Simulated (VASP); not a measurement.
# Si (Ibca) in VASP: notebook, part 2 of 2

VASP 6.6.1. Earlier steps stand in the parts before.

## (3) Single point, LDA (strain -0.030 along x and y, +0.030 along z)

INCAR reads:

```
SYSTEM = Si
  ALGO = Fast
  EDIFF = 1E-6
  ENCUT = 520
  ISIF = 2
  ISMEAR = 0
  LASPH = .True.
  LCHARG = .True.
  LELF = .True.
  LREAL = .False.
  LVHAR = .True.
  LWAVE = .False.
  NBANDS = 26
  NELM = 100
  PREC = Accurate
  SIGMA = 0.15
```

KPOINTS reads:

```
k-points
0
Gamma
  8 8 8
  0 0 0
```

POSCAR reads:

```
Si
1.0
   -3.1851837070      3.1851837070      3.3822053796
    3.1851837070     -3.1851837070      3.3822053796
    3.1851837070      3.1851837070     -3.3822053796
Si
8
Direct
    0.2044837085      0.2044837085      0.2044837085
    0.5000000000      0.0000000000      0.2955162915
    0.2955162915      0.5000000000      0.0000000000
    0.0000000000      0.2955162915      0.5000000000
    0.7955162915      0.7955162915      0.7955162915
    0.5000000000      0.0000000000      0.7044837085
    0.7044837085      0.5000000000      0.0000000000
    0.0000000000      0.7044837085      0.5000000000
```

Potentials or basis: VASP PAW LDA potentials, release 64 (Si).

Run with:

```bash
> cat potpaw_LDA.64/Si/POTCAR > POTCAR
> mpirun -np 1 vasp_std > vasp.out
```

OUTCAR:

```text
SYSTEM = Si
   EDIFF = 1E-6
   ENCUT = 520
   ISIF = 2
   ISMEAR = 0
   LASPH = .True.
   LREAL = .False.
   NELM = 100
   PREC = Accurate

 ion  position               nearest neighbor table
   1  0.204  0.204  0.204-   2 2.29   5 2.30   4 2.34   3 2.39
   2  0.500  0.000  0.296-   1 2.29   6 2.30   3 2.34   4 2.39
   3  0.296  0.500  0.000-   4 2.29   7 2.30   2 2.34   1 2.39
   4  0.000  0.296  0.500-   3 2.29   8 2.30   1 2.34   2 2.39
   5  0.796  0.796  0.796-   6 2.29   1 2.30   8 2.34   7 2.39
   6  0.500  0.000  0.704-   5 2.29   2 2.30   7 2.34   8 2.39
   7  0.704  0.500  0.000-   8 2.29   3 2.30   6 2.34   5 2.39
   8  0.000  0.704  0.500-   7 2.29   4 2.30   5 2.34   6 2.39

  LATTYP: Found a body centered tetragonal cell.
 ALAT       =     6.3703674140
 C/A-ratio  =     1.0618556701

  Lattice vectors:

 A1 = (  -3.1851837070,   3.1851837070,   3.3822053796)
 A2 = (   3.1851837070,  -3.1851837070,   3.3822053796)
 A3 = (   3.1851837070,   3.1851837070,  -3.3822053796)

Analysis of symmetry for initial positions (statically):
=====================================================================
 Subroutine PRICEL returns:
 Original cell was already a primitive cell.

 Routine SETGRP: Setting up the symmetry group for a
 body centered tetragonal supercell.

 Subroutine GETGRP returns: Found  8 space group operations
 (whereof  2 operations were pure point group operations)
 out of a pool of 16 trial point group operations.

The static configuration has the point symmetry S_2 .
 The point group associated with its full space group is D_2h.

Analysis of symmetry for dynamics (positions and initial velocities):
=====================================================================
 Subroutine PRICEL returns:
 Original cell was already a primitive cell.

 Routine SETGRP: Setting up the symmetry group for a
 body centered tetragonal supercell.

 Subroutine GETGRP returns: Found  8 space group operations
 (whereof  2 operations were pure point group operations)
 out of a pool of 16 trial point group operations.

The dynamic configuration has the point symmetry S_2 .
 The point group associated with its full space group is D_2h.

[... 140 lines left out ...]
   LRPA    =     F    only Hartree local field effects (RPA)
 non-spin polarized calculation
 RMM-DIIS sequential band-by-band and
 Gauss-broadening in eV      SIGMA  =   0.15
  energy-cutoff  :      520.00
  volume of cell :      137.26
 maximum number of plane-waves:      3729
 NGX is ok and might be reduce to    42

 number of electron      32.0000001 magnetization

 Free energy of the ion-electron system (eV)
  ---------------------------------------------------
  ext. energy  EPLUGINS =         0.00000000
  ---------------------------------------------------
  free energy    TOTEN  =       -46.49046332 eV

  energy without entropy =      -46.47795021  energy(sigma->0) =      -46.48420677

 E-fermi :   7.6944     XC(G=0): -10.3493

 val. band max:        7.6906399762   @ k =   0.5000   0.5000   0.5000
 cond. band min:       7.6965327871   @ k =  -0.3750   0.5000   0.3750
 fundamental gap:      0.0058928109
 Fermi energy:         7.6943798700

 k-point     1 :       0.0000    0.0000    0.0000
  band No.  band energies     occupation
      1      -5.3795      2.00000
      2      -0.7021      2.00000
      3      -0.5672      2.00000
      4      -0.4390      2.00000
      5      -0.0139      2.00000
      6       0.9936      2.00000
[... 685 lines left out ...]
     25      12.2415      0.00000
     26      12.5386      0.00000

 [... further k-points ...]

------------------------ aborting loop because EDIFF is reached ----------------------------------------

  FORCE on cell =-STRESS in cart. coord.  units (eV):
  Direction    XX          YY          ZZ          XY          YZ          ZX
  --------------------------------------------------------------------------------------
  -------------------------------------------------------------------------------------
  Total        5.8871179      6.0564827     -2.4670947      0.0000000      0.0000000      0.0000000
  in kB       68.7201941     70.6971853    -28.7983403      0.0000000      0.0000000      0.0000000
  external PRESSURE =      36.8730130 kB  Pullay stress =       0.0000000 kB

 VOLUME and BASIS-vectors are now :
 -----------------------------------------------------------------------------
  energy-cutoff  :      520.00
  volume of cell :      137.26
      direct lattice vectors                 reciprocal lattice vectors
    -3.185183707  3.185183707  3.382205380     0.000000000  0.156976817  0.147832536
     3.185183707 -3.185183707  3.382205380     0.156976817  0.000000000  0.147832536
     3.185183707  3.185183707 -3.382205380     0.156976817  0.156976817  0.000000000

 POSITION                                       TOTAL-FORCE (eV/Angst)
 -----------------------------------------------------------------------------------
      0.65132      0.65132      0.69161         0.256143     -0.278333      0.302972
     -0.65132      2.53387      0.69161        -0.256143      0.278333      0.302972
      0.65132     -0.65132      2.69060         0.256143      0.278333     -0.302972
      2.53387      0.65132     -0.69161        -0.256143     -0.278333     -0.302972
      2.53387      2.53387      2.69060        -0.256143      0.278333     -0.302972
      0.65132      3.83650     -0.69161         0.256143     -0.278333     -0.302972
     -0.65132      0.65132      4.07381        -0.256143     -0.278333      0.302972
      3.83650     -0.65132      0.69161         0.256143      0.278333      0.302972
 -----------------------------------------------------------------------------------
    total drift:                               -0.000000     -0.000000     -0.000000

  FREE ENERGIE OF THE ION-ELECTRON SYSTEM (eV)
  ---------------------------------------------------
  free  energy   TOTEN  =       -46.4904633212 eV

  energy  without entropy=      -46.4779502140  energy(sigma->0) =      -46.48420677
```

OSZICAR:

```text
N       E                     dE             d eps       ncg     rms          rms(c)
DAV:   1     0.573650080153E+02    0.57365E+02   -0.12348E+04  4940   0.103E+03
DAV:   2    -0.424948406979E+02   -0.99860E+02   -0.91826E+02  6178   0.147E+02
DAV:   3    -0.474032661271E+02   -0.49084E+01   -0.47979E+01  6648   0.297E+01
DAV:   4    -0.474790509026E+02   -0.75785E-01   -0.75567E-01  6140   0.461E+00
DAV:   5    -0.474804368056E+02   -0.13859E-02   -0.13838E-02  6538   0.566E-01    0.105E+01
RMM:   6    -0.467260086566E+02    0.75443E+00   -0.48733E-01  5005   0.231E+00    0.618E+00
RMM:   7    -0.464977581263E+02    0.22825E+00   -0.69790E-01  5308   0.283E+00    0.858E-01
RMM:   8    -0.464899931833E+02    0.77649E-02   -0.84051E-02  5345   0.143E+00    0.221E-01
RMM:   9    -0.464902945653E+02   -0.30138E-03   -0.19051E-02  6082   0.624E-01    0.197E-01
RMM:  10    -0.464905472731E+02   -0.25271E-03   -0.37675E-03  5961   0.326E-01    0.192E-01
RMM:  11    -0.464906751492E+02   -0.12788E-03   -0.10262E-03  6230   0.161E-01    0.269E-01
RMM:  12    -0.464904816179E+02    0.19353E-03   -0.35456E-04  5470   0.875E-02    0.193E-02
RMM:  13    -0.464904717746E+02    0.98433E-05   -0.73947E-05  5702   0.413E-02    0.173E-02
RMM:  14    -0.464904727755E+02   -0.10009E-05   -0.88055E-06  6086   0.165E-02    0.272E-02
RMM:  15    -0.464904657836E+02    0.69919E-05   -0.87334E-06  5542   0.114E-02    0.176E-02
RMM:  16    -0.464904634225E+02    0.23611E-05   -0.45213E-06  5403   0.805E-03    0.181E-02
RMM:  17    -0.464904633212E+02    0.10129E-06   -0.48149E-07  3109   0.365E-03
   1 F= -.46490463E+02 E0= -.46484207E+02  d E =-.125131E-01
```

Run time: 8.3 min. Hardware: 1 thread of Oxide Virtual Turin-like, shared host; peak memory 0.32 GiB.

Results:

| Property | Result |
| --- | --- |
| Free energy | -46.4905 eV |
| Pressure | 3.7 GPa |
| Largest force | 0.485 eV/Å |
| Band gap on the k mesh | zero (bands 16 and 17 overlap by 0.35 eV) |

Forces on the atoms (eV/Å):
```
Si   0.256 -0.278  0.303
Si  -0.256  0.278  0.303
Si   0.256  0.278 -0.303
Si  -0.256 -0.278 -0.303
Si  -0.256  0.278 -0.303
Si   0.256 -0.278 -0.303
Si  -0.256 -0.278  0.303
Si   0.256  0.278  0.303
```

Caveat: the cell differs from its parent crystal (strain -0.030 along x and y, +0.030 along z); the stress differs along the axes, from -3 to 7 GPa; semilocal functionals underestimate gaps, and a narrow one can read as zero.

## (4) Single point, LDA (strain -0.015 along x and y, +0.030 along z)

INCAR reads:

```
PREC = Accurate ; ENCUT = 520
EDIFF = 1E-7 ; ISMEAR = 0
SIGMA = 0.15 ; LREAL = F
LASPH = T ; NELM = 80
ALGO = Fast ; ISIF = 2
LWAVE = F ; LCHARG = F
GGA = CA ; NBANDS = 26
```

KPOINTS reads:

```
regular mesh
0
Gamma
  8 8 8
```

POSCAR: that of step 3 with these lines changed.

```diff
@@ -2,5 +2,5 @@
 1.0
-   -3.1851837070      3.1851837070      3.3822053796
-    3.1851837070     -3.1851837070      3.3822053796
-    3.1851837070      3.1851837070     -3.3822053796
+   -3.2344391252      3.2344391252      3.3822053796
+    3.2344391252     -3.2344391252      3.3822053796
+    3.2344391252      3.2344391252     -3.3822053796
 Si
```

Run with:

```bash
> cat potpaw_LDA.64/Si/POTCAR > POTCAR
> mpirun -np 1 vasp_std > vasp.out
```

Wall time 8.7 min (1 thread of Oxide Virtual Turin-like, shared host); peak memory 0.32 GiB.

It converged, with:

| Quantity | Value |
| --- | --- |
| Free energy | -46.6164 eV |
| Pressure | 0.2 GPa |
| Largest force | 0.293 eV/Å |
| Band gap on the k mesh | zero (bands 16 and 17 overlap by 0.27 eV) |

Forces in eV/Å, atoms in the order of the input:
```
Si   0.113 -0.228  0.146
Si  -0.113  0.228  0.146
Si   0.113  0.228 -0.146
Si  -0.113 -0.228 -0.146
Si  -0.113  0.228 -0.146
Si   0.113 -0.228 -0.146
Si  -0.113 -0.228  0.146
Si   0.113  0.228  0.146
```

Stress tensor (GPa, compression positive):
```
 2.47  0.00  0.00
 0.00  2.56  0.00
 0.00  0.00 -4.47
```

Levels at points of the mesh, in eV from the Fermi level:
```
           k point  band 13  band 14  band 15  band 16  band 17  band 18  band 19  band 20
(0.00, 0.00, 0.00)    -4.09    -1.76    -1.29    -0.61     1.12     2.02     2.10     3.54
(0.50, 0.00, 0.00)    -2.05    -2.05    -1.10    -1.10     0.17     0.17     2.11     2.11
(0.00, 0.50, 0.00)    -2.14    -2.14    -1.37    -1.37     0.56     0.56     2.02     2.02
(0.50, 0.50, 0.00)    -2.08    -2.08    -1.42    -1.42     0.41     0.41     1.91     1.91
(0.50, 0.50, 0.50)    -2.61    -0.61     0.05     0.24     0.49     2.57     2.61     2.78
```

Caveat: the cell differs from its parent crystal (strain -0.015 along x and y, +0.030 along z); the stress differs along the axes, from -4 to 3 GPa; semilocal functionals underestimate gaps, and a narrow one can read as zero.

## (5) Summary

```csv
cell,further INCAR settings,gap on the mesh (eV),pressure (GPa),largest force (eV/Å)
"a = 5.604 Å, angles 110.7, 110.7, 107.0°, 8 atoms",ALGO = Fast; EDIFF = 1e-06; NBANDS = 26,none,5.5,0.44
"a = 5.633 Å, angles 111.1, 111.1, 106.2°, 8 atoms",ALGO = Fast; EDIFF = 1e-06; NBANDS = 26,none,3.7,0.48
"a = 5.689 Å, angles 110.7, 110.7, 107.0°, 8 atoms",ALGO = Fast; EDIFF = 1e-07; NBANDS = 26,none,0.2,0.29
```

Alike in all rows: task single point; level LDA; potentials or basis VASP PAW LDA potentials, release 64 (Si); no spin polarisation; k mesh 8 × 8 × 8; cutoff (eV) 520; smearing gaussian 0.15 eV.

Caveats: semilocal functionals underestimate gaps, and a narrow one can read as zero; the stress differs along the axes, from 0 to 8 GPa (at least some runs); the stress differs along the axes, from -3 to 7 GPa (at least some runs); the stress differs along the axes, from -4 to 3 GPa (at least some runs).

Total energies depend on the potentials used, so only differences within one code and one set of settings carry meaning.

The gap in the log of VASP goes by the Fermi energy; the results here count the filled bands.